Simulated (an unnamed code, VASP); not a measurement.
Si4O7: VASP beside the unnamed code

The input INCAR:

```
  PREC = Accurate
  ENCUT = 520
  EDIFF = 1E-6
  ISMEAR = 0
  SIGMA = 0.05
  LREAL = F
  LASPH = T
  NELM = 100
  ALGO = Normal
  ISIF = 2
  LWAVE = F
  LCHARG = F
  GGA = PE
  NBANDS = 40
```

The input KPOINTS:

```
regular mesh
0
Gamma
  4 4 4
```

The input POSCAR:

```
Si4O7
1.0
    5.0799801732      0.0000000000      0.0000000000
    0.0000000000      5.0799801732      0.0000000000
    0.0000000000      0.0000000000      7.0914769300
Si O
4 7
Direct
    0.2944292339      0.2944292339      0.0000000000
    0.2055707661      0.7944292339      0.2500000000
    0.7055707661      0.7055707661      0.5000000000
    0.7944292339      0.2055707661      0.7500000000
    0.4053663613      0.7409644515      0.4248320116
    0.7590355485      0.9053663613      0.6748320116
    0.5946336387      0.2590355485      0.9248320116
    0.7409644515      0.4053663613      0.5751679884
    0.9782240145      0.6576866509      0.2925303579
    0.2590355485      0.5946336387      0.0751679884
    0.0946336387      0.2409644515      0.8251679884
```

Input for the unnamed code:

```yaml
crystal:
  lattice:
    - [5.0799801732, 0.0, 0.0]
    - [0.0, 5.0799801732, 0.0]
    - [0.0, 0.0, 7.09147693]
  atoms:
    - { symbol: Si, position: [0.2944292339, 0.2944292339, 0.0] }
    - { symbol: Si, position: [0.2055707661, 0.7944292339, 0.25] }
    - { symbol: Si, position: [0.7055707661, 0.7055707661, 0.5] }
    - { symbol: Si, position: [0.7944292339, 0.2055707661, 0.75] }
    - { symbol: O, position: [0.4053663613, 0.7409644515, 0.4248320116] }
    - { symbol: O, position: [0.7590355485, 0.9053663613, 0.6748320116] }
    - { symbol: O, position: [0.5946336387, 0.2590355485, 0.9248320116] }
    - { symbol: O, position: [0.7409644515, 0.4053663613, 0.5751679884] }
    - { symbol: O, position: [0.9782240145, 0.6576866509, 0.2925303579] }
    - { symbol: O, position: [0.2590355485, 0.5946336387, 0.0751679884] }
    - { symbol: O, position: [0.0946336387, 0.2409644515, 0.8251679884] }
basis:
  ecutwfc: 420
kpoints:
  mp_grid: { grid: [4, 4, 4] }
hamiltonian:
  xc: pbe
  pseudopotentials: { kind: paw, paw: { folder: soft_1 } }
scf:
  occupations: { method: gaussian, width: 0.05 }
output:
  forces: true
  stress: true
  eigenvalues: true
```

Change from the starting cell: O vacancy; atom 9 moved 0.000 of the way to it and -0.675 Å across, host rigid.

Alike in both runs: task single point; functional PBE; k mesh 4 × 4 × 4; occupations gaussian, width 0.05 eV; no spin polarisation.

|  | VASP | unnamed code |
| --- | --- | --- |
| version | VASP 6.6.1 | unnamed code |
| potentials or method | VASP PAW PBE potentials, release 64 (Si, O) | scalar-relativistic, plane waves, PAW |
| plane-wave cutoff (eV) | 520 | 420 |
| valence electrons in the cell | 58 | 58 |

|  | VASP | unnamed code | unnamed code less VASP |
| --- | --- | --- | --- |
| gap on the k mesh at the Fermi level (eV) | 2.60 | 2.60 | -0.001 |
| least direct gap on the mesh (eV) | 2.66 | 2.66 | 0.000 |
| pressure (GPa) | 5.1 | 5.1 | +0.01 |
| traceless stress, the component that is largest in VASP (GPa) | 9.29 | 9.29 | -0.007 |
| rms of the force components (eV/Å) | 4.548 | 4.566 | +0.0179 |

Atom by atom the forces differ by 0.028 eV/Å (rms over components).

Time and hardware:

|  | VASP | unnamed code |
| --- | --- | --- |
| wall time | not given | 4.8 s |
| run on | 1 core | 4 threads |
| processor | Intel Xeon Platinum 8488C (Sapphire Rapids) | Intel Xeon Platinum 8488C (Sapphire Rapids) |
| launch command | `mpirun -np 1 vasp_std > vasp.out` | `dft run input.yaml --threads 4 --pin off --max-ram 8192MiB --backend cpu --events-out ev --progress --plain --runs-dir out` |

Each run was timed once on a shared host, so it is rough. A run may also have computed things that aren't shown. The unnamed code was a development build.
